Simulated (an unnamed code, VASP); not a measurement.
**SrAs12Os4: VASP beside the unnamed code**

INCAR

```
SYSTEM = SrAs12Os4
PREC     = Accurate       ! precision mode
ENCUT    = 600            ! plane-wave cutoff, eV
EDIFF    = 1E-7           ! SCF threshold, eV
ISMEAR   = 0              ! smearing method
SIGMA    = 0.05           ! smearing width, eV
LREAL    = Auto         
LASPH    = .True.         ! aspherical terms in the spheres
NELM     = 60             ! most SCF steps
ALGO     = Normal         ! electronic algorithm
ISIF     = 3              ! what is computed and relaxed
LWAVE    = .False.        ! write WAVECAR
LCHARG   = .False.        ! write CHGCAR
GGA      = PE             ! functional
IBRION   = 2              ! ionic algorithm
NSW      = 80             ! ionic steps
EDIFFG   = -0.03          ! ionic threshold
```

Contents of KPOINTS:

```
regular mesh
0
Gamma
  4 4 4
  0 0 0
```

POSCAR

```
SrAs12Os4
1.0
   -4.2805000000      4.2805000000      4.2805000000
    4.2805000000     -4.2805000000      4.2805000000
    4.2805000000      4.2805000000     -4.2805000000
Sr As Os
1 12 4
Direct
    0.0000000000      0.0000000000      0.0000000000
    0.3490645900      0.1994167500      0.8503521600
    0.6509354100      0.8005832500      0.1496478400
    0.6509354100      0.5012875700      0.8503521600
    0.3490645900      0.4987124300      0.1496478400
    0.1994167500      0.8503521600      0.3490645900
    0.8005832500      0.1496478400      0.6509354100
    0.5012875700      0.8503521600      0.6509354100
    0.4987124300      0.1496478400      0.3490645900
    0.8503521600      0.3490645900      0.1994167500
    0.1496478400      0.6509354100      0.8005832500
    0.8503521600      0.6509354100      0.5012875700
    0.1496478400      0.3490645900      0.4987124300
    0.0000000000      0.0000000000      0.5000000000
    0.5000000000      0.0000000000      0.0000000000
    0.0000000000      0.5000000000      0.0000000000
    0.5000000000      0.5000000000      0.5000000000
```

Input for the unnamed code:

```yaml
crystal:
  lattice:
    - [-4.2805, 4.2805, 4.2805]
    - [4.2805, -4.2805, 4.2805]
    - [4.2805, 4.2805, -4.2805]
  atoms:
    - { symbol: Sr, position: [0.0, 0.0, 0.0] }
    - { symbol: As, position: [0.34906459, 0.19941675, 0.85035216] }
    - { symbol: As, position: [0.65093541, 0.80058325, 0.14964784] }
    - { symbol: As, position: [0.65093541, 0.50128757, 0.85035216] }
    - { symbol: As, position: [0.34906459, 0.49871243, 0.14964784] }
    - { symbol: As, position: [0.19941675, 0.85035216, 0.34906459] }
    - { symbol: As, position: [0.80058325, 0.14964784, 0.65093541] }
    - { symbol: As, position: [0.50128757, 0.85035216, 0.65093541] }
    - { symbol: As, position: [0.49871243, 0.14964784, 0.34906459] }
    - { symbol: As, position: [0.85035216, 0.34906459, 0.19941675] }
    - { symbol: As, position: [0.14964784, 0.65093541, 0.80058325] }
    - { symbol: As, position: [0.85035216, 0.65093541, 0.50128757] }
    - { symbol: As, position: [0.14964784, 0.34906459, 0.49871243] }
    - { symbol: Os, position: [0.0, 0.0, 0.5] }
    - { symbol: Os, position: [0.5, 0.0, 0.0] }
    - { symbol: Os, position: [0.0, 0.5, 0.0] }
    - { symbol: Os, position: [0.5, 0.5, 0.5] }
basis:
  ecutwfc: 420
  ecutrho_ratio: 4
kpoints:
  mp_grid: { grid: [4, 4, 4] }
hamiltonian:
  xc: pbe
scf:
  occupations: { method: gaussian, width: 0.05 }
output:
  forces: true
  stress: true
  eigenvalues: true
relax:
  f_tol: 0.03
  max_steps: 60
  cell: { stress_tol: 0.3 }
```

Alike in both runs: task relaxation of cell and atoms; functional PBE; k mesh 4 × 4 × 4; occupations gaussian, width 0.05 eV; no spin polarisation.

|  | VASP | unnamed code |
| --- | --- | --- |
| version | VASP 6.6.1 | unnamed code |
| potentials or method | VASP PAW PBE potentials, release 64 (Sr_sv, As, Os) | scalar-relativistic, plane waves, PAW |
| plane-wave cutoff (eV) | 600 | 420 |
| valence electrons in the cell | 102 | 254 |

VASP gave:

- gap on the k mesh at the Fermi level, each at its own relaxed structure (eV): none
- relaxed volume (Å³/atom): 19.05
- relaxed length of the cell vector where the two differ most in proportion (Å): 7.493

**Question.** What did the unnamed code give for the same quantities?

**Answer.** gap on the k mesh at the Fermi level, each at its own relaxed structure (eV): none; relaxed volume (Å³/atom): 19.04; relaxed length of the cell vector where the two differ most in proportion (Å): 7.491.

A gap of «none» marks a metal or a gap that the smearing closes. VASP's potentials hold 102 valence electrons a cell and the unnamed code's 254, so a difference there can come from the potentials and not from the codes.

Neither program's run includes spin-orbit coupling.

Run times:

|  | VASP | unnamed code |
| --- | --- | --- |
| wall time | not given | 31 s |
| run on | 1 core | 4 threads |
| processor | virtual AMD Turin | Arm Neoverse V2 |
| launch command | `mpirun -np 1 vasp_std > vasp.out` | `dft run input.yaml --threads 4 --pin off --max-ram 10240MiB --backend cpu --events-out ev --progress --plain --runs-dir out` |

Each run was timed once on a shared host, so it is rough. The unnamed code's time covers its whole relaxation, of 4 steps. The unnamed code was a development build.
